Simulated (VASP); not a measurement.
Write the native input for VASP 6.6.1 that does the following.

```yaml
Task: single point
Functional: PBEsol
Dispersion: D3(BJ)
Potentials_or_basis: VASP PAW PBE potentials, release 64 (Se, W_sv, S)
Cutoff: 400 eV
k_mesh: 12 × 12 × 1
Occupations: gaussian, width 0.04 eV
Spin: no spin polarisation
Dipole_correction: yes
Further_INCAR_settings: ALGO = Normal; EDIFF = 1e-06; NBANDS = 35; NELMDL = -8
```

The structure of W2Se3S (an interface model) lies in POSCAR:

```
W2Se3S
1.0
    3.1813364734      0.0000000000      0.0000000000
   -1.5906682367      2.7551182039      0.0000000000
    0.0000000000      0.0000000000     24.7600000000
Se W S
3 2 1
Direct
    0.6666666667      0.3333333333      0.3084593066
    0.6666666667      0.3333333333      0.4458791384
    0.0000000000      0.0000000000      0.6918644435
    0.3333333333      0.6666666667      0.3772769911
    0.3333333333      0.6666666667      0.6226874428
    0.0000000000      0.0000000000      0.5606985904
```

These files were run (other wordings do the same):

INCAR

```
SYSTEM = W2Se3S
PREC     = Accurate       ! precision mode
ENCUT    = 400            ! plane-wave cutoff, eV
EDIFF    = 1E-6           ! SCF threshold, eV
ISMEAR   = 0              ! smearing method
SIGMA    = 0.04           ! smearing width, eV
LREAL    = .False.        ! projectors in reciprocal space
LASPH    = .True.         ! aspherical terms in the spheres
NELM     = 120            ! most SCF steps
ALGO     = Normal         ! electronic algorithm
ISIF     = 2              ! what is computed and relaxed
LWAVE    = .False.        ! write WAVECAR
LCHARG   = .False.        ! write CHGCAR
LDIPOL   = .True.       
IDIPOL   = 3            
DIPOL    = 0.5 0.5 0.501
GGA      = PS             ! functional
IVDW     = 12             ! dispersion correction
NBANDS   = 35             ! bands
GGA_COMPAT= .False.      
NELMDL   = -8
```

KPOINTS

```
regular mesh
0
Gamma
  12 12 1
  0 0 0
```

Potentials or basis: VASP PAW PBE potentials, release 64 (Se, W_sv, S).

Command:

```bash
$ cat potpaw_PBE.64/Se/POTCAR potpaw_PBE.64/W_sv/POTCAR potpaw_PBE.64/S/POTCAR > POTCAR
$ mpirun -np 1 vasp_std > vasp.out
```

Results of the run:

```json
{"Largest force": "0.069 eV/Å", "Band gap on the k mesh": "1.05 eV (least direct gap 1.33 eV)", "Dispersion energy per atom": "-0.370 eV"}
```

Caveat: the PAW data sets were made with another functional, which shifts forces and pressure a little; spin-orbit coupling is left out, which moves the levels of the heavy elements.

Run time: 7.2 min on 1 thread of Intel Xeon 8259CL, on a shared host, peak memory 0.35 GiB.
